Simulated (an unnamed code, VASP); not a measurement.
**One calculation of WS2, two programs**

File INCAR:

```
PREC = Accurate
ENCUT = 520
EDIFF = 1E-6
ISMEAR = 0
SIGMA = 0.02
LREAL = False
LASPH = True
NELM = 60
ALGO = Normal
ISIF = 2
LWAVE = False
LCHARG = False
LDIPOL = True
IDIPOL = 3
DIPOL = 0.5 0.5 0.500
GGA = PE
IVDW = 12
IBRION = 2
NSW = 60
EDIFFG = -0.003
```

KPOINTS

```
Automatic mesh
0
Gamma
  12 12 1
```

File POSCAR:

```
WS2
1.0
    3.1846574186      0.0000000000      0.0000000000
   -1.5923287093      2.7579942268      0.0000000000
    0.0000000000      0.0000000000     32.2996392941
S W
2 1
Direct
    0.3333333333      0.6666666667      0.4512038790
    0.3333333333      0.6666666667      0.5487961210
    0.6666666667      0.3333333333      0.5000000000
```

Input for the unnamed code:

```yaml
crystal:
  lattice:
    - [3.1846574186, 0.0, 0.0]
    - [-1.5923287093, 2.7579942268, 0.0]
    - [0.0, 0.0, 32.2996392941]
  atoms:
    - { symbol: S, position: [0.3333333333, 0.6666666667, 0.451203879] }
    - { symbol: W, position: [0.6666666667, 0.3333333333, 0.5] }
    - { symbol: S, position: [0.3333333333, 0.6666666667, 0.548796121] }
  periodic: [true, true, false]
basis:
  ecutwfc: 420
kpoints:
  mp_grid: { grid: [12, 12, 1] }
hamiltonian:
  xc: pbe
  dispersion: d3bj
scf:
  occupations: { method: gaussian, width: 0.02 }
output:
  forces: true
  stress: true
  eigenvalues: true
  write_density: true
  write_potential: true
  elf: true
  volumetric_format: npy
relax:
  adjacent_minimum: "off"
  f_tol: 0.003
  max_steps: 40
```

Change from the starting cell: equal strain along x and y +0.008, atoms relaxed.

Alike in both runs: task relaxation of the atoms; functional PBE; dispersion D3(BJ); k mesh 12 × 12 × 1; occupations gaussian, width 0.02 eV; no spin polarisation.

|  | VASP | unnamed code |
| --- | --- | --- |
| version | VASP 6.6.1 | unnamed code |
| potentials or method | VASP PAW PBE potentials, release 64 (S, W_sv), cutoff 520 eV | scalar-relativistic, plane waves, PAW |
| valence electrons in the cell | 26 | 26 |

|  | VASP | unnamed code | unnamed code less VASP |
| --- | --- | --- | --- |
| gap on the k mesh at the Fermi level, each at its own relaxed structure (eV) | 1.81 | 1.81 | -0.004 |

The unnamed code's warnings: stress scf threshold loose.

Spin-orbit coupling is off throughout.

How long it took:

|  | unnamed code | VASP |
| --- | --- | --- |
| wall time | 38 s | not given |
| run on | 1 thread | 1 core |
| processor | Intel Xeon Platinum 8375C (Ice Lake) | Intel Xeon Platinum 8488C (Sapphire Rapids) |
| launch command | `dft run input.yaml --threads 1 --pin off --max-ram 2560MiB --backend cpu --events-out ev --progress --plain --runs-dir out` | `mpirun -np 1 vasp_std > vasp.out` |

Each run was timed once on a host shared with other jobs, which can slow it. The unnamed code's time covers its whole relaxation, of 4 steps. The unnamed code was a development build.
